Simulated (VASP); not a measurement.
# SrSi4 (I4/mmm) in VASP: single point with PBE

Aim: the single point of SrSi4 with PBE.

All numbers are computed with VASP 6.6.1; they aren't measurements. Logs are shortened: lines on timing, memory, paths and dates and some standing lists are left out, and cuts for length are marked.

### 1 The cell of the first run

Symmetry: I4/mmm, No. 139, tetragonal system. Conventional cell: a = 4.401 Å, b = 4.401 Å, c = 10.434 Å, α = 90.00°, β = 90.00°, γ = 90.00°. Si (site symmetry -4m2) has 8 Si at 2.57 to 3.11 Å and 4 Sr at 3.41 Å within 3.5 Å. Si (site symmetry 4mm) has 5 Si at 2.57 Å and 4 Sr at 3.37 Å within 3.4 Å. Within 4.5 Å of Sr (site symmetry 4/mmm) lie 18 Si at 3.37 to 3.93 Å and 4 Sr at 4.40 Å.

### 2 Single point, PBE

Input file INCAR:

```
PREC = Accurate ; ENCUT = 500
EDIFF = 1E-6 ; ISMEAR = 0
SIGMA = 0.0536 ; LREAL = False
LASPH = True ; NELM = 120
ALGO = Normal ; ISIF = 2
LWAVE = False ; LCHARG = False
GGA = PE ; NBANDS = 21
GGA_COMPAT = False
```

Input file KPOINTS:

```
Automatic mesh
0
Gamma
  8 8 8
```

Input file POSCAR:

```
SrSi4
1.0
    0.0000000000      4.4014680000      0.0000000000
    4.4014680000      0.0000000000      0.0000000000
    2.2007340000      2.2007340000     -5.2170910000
Si Sr
4 1
Direct
    0.7500000000      0.2500000000      0.5000000000
    0.2500000000      0.7500000000      0.5000000000
    0.3770000000      0.3770000000      0.2460000000
    0.6230000000      0.6230000000      0.7540000000
    0.0000000000      0.0000000000      0.0000000000
```

Potentials or basis: VASP PAW PBE potentials, release 64 (Si, Sr_sv).

Run with:

```console
> cat potpaw_PBE.64/Si/POTCAR potpaw_PBE.64/Sr_sv/POTCAR > POTCAR
> mpirun -np 1 vasp_std > vasp.out
```

OUTCAR:

```text
PREC = Accurate
   ENCUT = 500
   EDIFF = 1E-6
   ISMEAR = 0
   LREAL = False
   LASPH = True
   NELM = 120
   ISIF = 2
   GGA = PE

 ion  position               nearest neighbor table
   1  0.750  0.250  0.500-   3 2.57   4 2.57   3 2.57   4 2.57   2 3.11   2 3.11   2 3.11   2 3.11
                             5 3.41   5 3.41   5 3.41   5 3.41
   2  0.250  0.750  0.500-   3 2.57   4 2.57   3 2.57   4 2.57   1 3.11   1 3.11   1 3.11   1 3.11
                             5 3.41   5 3.41   5 3.41   5 3.41
   3  0.377  0.377  0.246-   4 2.57   2 2.57   1 2.57   2 2.57   1 2.57   5 3.37   5 3.37   5 3.37
                             5 3.37   5 3.93
   4  0.623  0.623  0.754-   3 2.57   2 2.57   1 2.57   1 2.57   2 2.57   5 3.37   5 3.37   5 3.37
                             5 3.37   5 3.93
   5  0.000  0.000  0.000-   4 3.37   3 3.37   4 3.37   3 3.37   3 3.37   4 3.37   4 3.37   3 3.37
                             2 3.41   1 3.41   2 3.41   1 3.41   1 3.41   2 3.41   2 3.41   1 3.41

  LATTYP: Found a body centered tetragonal cell.
 ALAT       =     4.4014680000
 C/A-ratio  =     2.3706140769

  Lattice vectors:

 A1 = (  -2.2007340000,   2.2007340000,   5.2170910000)
 A2 = (   2.2007340000,  -2.2007340000,   5.2170910000)
 A3 = (   2.2007340000,   2.2007340000,  -5.2170910000)

Analysis of symmetry for initial positions (statically):
=====================================================================
 Subroutine PRICEL returns:
 Original cell was already a primitive cell.

 Routine SETGRP: Setting up the symmetry group for a
 body centered tetragonal supercell.

 Subroutine GETGRP returns: Found 16 space group operations
 (whereof 16 operations were pure point group operations)
 out of a pool of 16 trial point group operations.

The static configuration has the point symmetry D_4h.

Analysis of symmetry for dynamics (positions and initial velocities):
=====================================================================
 Subroutine PRICEL returns:
 Original cell was already a primitive cell.

 Routine SETGRP: Setting up the symmetry group for a
 body centered tetragonal supercell.

 Subroutine GETGRP returns: Found 16 space group operations
 (whereof 16 operations were pure point group operations)
 out of a pool of 16 trial point group operations.

The dynamic configuration has the point symmetry D_4h.

 Subroutine INISYM returns: Found 16 space group operations
 (whereof 16 operations are pure point group operations),
 and found     1 'primitive' translations

[... 97 lines left out ...]
   LASPH  =      T    aspherical Exc in radial PAW
   ENCUT  =  500.0 eV  36.75 Ry    6.06 a.u.   8.02  8.02 11.08*2*pi/ulx,y,z
   NELM   =    120;   NELMIN=  2; NELMDL= -5     # of ELM steps
   EDIFF  = 0.1E-05   stopping-criterion for ELM
   LREAL  =      F    real-space projection
[... 7 lines left out ...]
   TEBEG  =    0.0;   TEEND  =   0.0 temperature during run
   PSTRESS=    0.0 pullay stress
   NELECT =      26.0000    total number of electrons
   NUPDOWN=      -1.0000    fix difference up-down
   EMIN   =  10.00;   EMAX   =-10.00  energy-range for DOS
   EFERMI =   0.00;   METHOD = LEGACY
   ISMEAR =     0;   SIGMA  =   0.05  broadening in eV -4-tet -1-fermi 0-gaus
   EFERMI_NEDOS =   21; number of points for ismear=-14 and -15
   IALGO  =     38    algorithm
   IMIX   =      4    mixing-type and parameters
     AMIX     =   0.40;   BMIX     =  1.00
     AMIX_MAG =   1.60;   BMIX_MAG =  1.00
  volume/ion in A,a.u.               =      20.21       136.41
  Fermi-wavevector in a.u.,A,eV,Ry     =   1.041178  1.967540 14.749404  1.084051
  Thomas-Fermi vector in A             =   2.175787
   LORBIT       =      0    0 simple, 1 ext, 2 COOP (PROOUT), +10 PAW based schemes
   GGA     = PE    functional components
   LHFCALC =     F    Hartree Fock is set to
   AEXX    =    0.0000 exact exchange contribution
   IVDW    =     0    specifies the selected vdW correction
   LEPSILON=     F    determine dielectric tensor
   LRPA    =     F    only Hartree local field effects (RPA)
 non-spin polarized calculation
 Gauss-broadening in eV      SIGMA  =   0.05
  energy-cutoff  :      500.00
  volume of cell :      101.07
 maximum number of plane-waves:      2592
   NGX = 17   NGY = 17   NGZ = 23

 number of electron      26.0000000 magnetization

 Free energy of the ion-electron system (eV)
  ---------------------------------------------------
  ext. energy  EPLUGINS =         0.00000000
  ---------------------------------------------------
  free energy    TOTEN  =       -23.29510810 eV

  energy without entropy =      -23.29008937  energy(sigma->0) =      -23.29259874

 E-fermi :   6.7344     XC(G=0):  -9.9743

 val. band max:        6.7216656386   @ k =  -0.1250  -0.3750   0.1250
 cond. band min:       6.7381077120   @ k =   0.2500   0.1250   0.0000
 fundamental gap:      0.0164420734
 Fermi energy:         6.7344003730

 k-point     1 :       0.0000    0.0000    0.0000
  band No.  band energies     occupation
      1     -28.9514      2.00000
      2     -11.0373      2.00000
      3     -10.9931      2.00000
      4     -10.9931      2.00000
      5      -5.5712      2.00000
      6      -0.6751      2.00000
[... 565 lines left out ...]
     20      11.0884      0.00000
     21      11.2352      0.00000

 [... further k-points ...]

------------------------ aborting loop because EDIFF is reached ----------------------------------------

  FORCE on cell =-STRESS in cart. coord.  units (eV):
  Direction    XX          YY          ZZ          XY          YZ          ZX
  --------------------------------------------------------------------------------------
  -------------------------------------------------------------------------------------
  Total       -0.5528816     -0.5528816     -1.4473071      0.0000000     -0.0000000      0.0000000
  in kB       -8.7643392     -8.7643392    -22.9428706      0.0000000     -0.0000000      0.0000000
  external PRESSURE =     -13.4905163 kB  Pullay stress =       0.0000000 kB

 VOLUME and BASIS-vectors are now :
 -----------------------------------------------------------------------------
  energy-cutoff  :      500.00
  volume of cell :      101.07
      direct lattice vectors                 reciprocal lattice vectors
     0.000000000  4.401468000  0.000000000     0.000000000  0.227196926  0.095838850
     4.401468000  0.000000000  0.000000000     0.227196926  0.000000000  0.095838850
     2.200734000  2.200734000 -5.217091000     0.000000000  0.000000000 -0.191677699

 POSITION                                       TOTAL-FORCE (eV/Angst)
 -----------------------------------------------------------------------------------
      2.20073      4.40147     -2.60855         0.000000      0.000000      0.000000
      4.40147      2.20073     -2.60855        -0.000000     -0.000000      0.000000
      2.20073      2.20073     -1.28340        -0.000000     -0.000000     -0.809648
      4.40147      4.40147     -3.93369         0.000000      0.000000      0.809648
      0.00000      0.00000      0.00000        -0.000000     -0.000000      0.000000
 -----------------------------------------------------------------------------------
    total drift:                                0.000000     -0.000000     -0.000000

  FREE ENERGIE OF THE ION-ELECTRON SYSTEM (eV)
  ---------------------------------------------------
  free  energy   TOTEN  =       -23.2951080992 eV

  energy  without entropy=      -23.2900893713  energy(sigma->0) =      -23.29259874
```

OSZICAR:

```text
N       E                     dE             d eps       ncg     rms          rms(c)
DAV:   1     0.723230532749E+02    0.72323E+02   -0.11050E+04  2478   0.105E+03
DAV:   2    -0.187429789928E+02   -0.91066E+02   -0.88066E+02  3085   0.179E+02
DAV:   3    -0.233155379510E+02   -0.45726E+01   -0.45192E+01  3928   0.325E+01
DAV:   4    -0.234292733559E+02   -0.11374E+00   -0.11352E+00  3402   0.460E+00
DAV:   5    -0.234320457601E+02   -0.27724E-02   -0.27721E-02  3628   0.684E-01    0.153E+01
DAV:   6    -0.233341728870E+02    0.97873E-01   -0.96281E-02  3437   0.156E+00    0.911E+00
DAV:   7    -0.232953829156E+02    0.38790E-01   -0.15183E-01  3388   0.211E+00    0.533E-01
DAV:   8    -0.232950125815E+02    0.37033E-03   -0.20131E-02  3550   0.615E-01    0.428E-01
DAV:   9    -0.232950867731E+02   -0.74192E-04   -0.80750E-04  3472   0.130E-01    0.197E-01
DAV:  10    -0.232951064969E+02   -0.19724E-04   -0.18304E-04  3478   0.674E-02    0.281E-02
DAV:  11    -0.232951079871E+02   -0.14902E-05   -0.15000E-05  3329   0.194E-02    0.202E-02
DAV:  12    -0.232951080992E+02   -0.11213E-06   -0.23486E-06  2851   0.842E-03
   1 F= -.23295108E+02 E0= -.23292599E+02  d E =-.501873E-02
```

Run time: 93 s. Hardware: 1 thread of Intel Xeon (Emerald Rapids), shared host; peak memory 0.27 GiB.

Results:

| Quantity | Value |
| --- | --- |
| Free energy | -23.2951 eV |
| Pressure | -1.3 GPa |
| Largest force | 0.810 eV/Å |
| Band gap on the k mesh | zero (bands 13 and 14 overlap by 2.57 eV) |

Forces in eV/Å, atoms in the order of the input:
```
Si   0.000  0.000  0.000
Si   0.000  0.000  0.000
Si   0.000  0.000 -0.810
Si   0.000  0.000  0.810
Sr   0.000  0.000  0.000
```
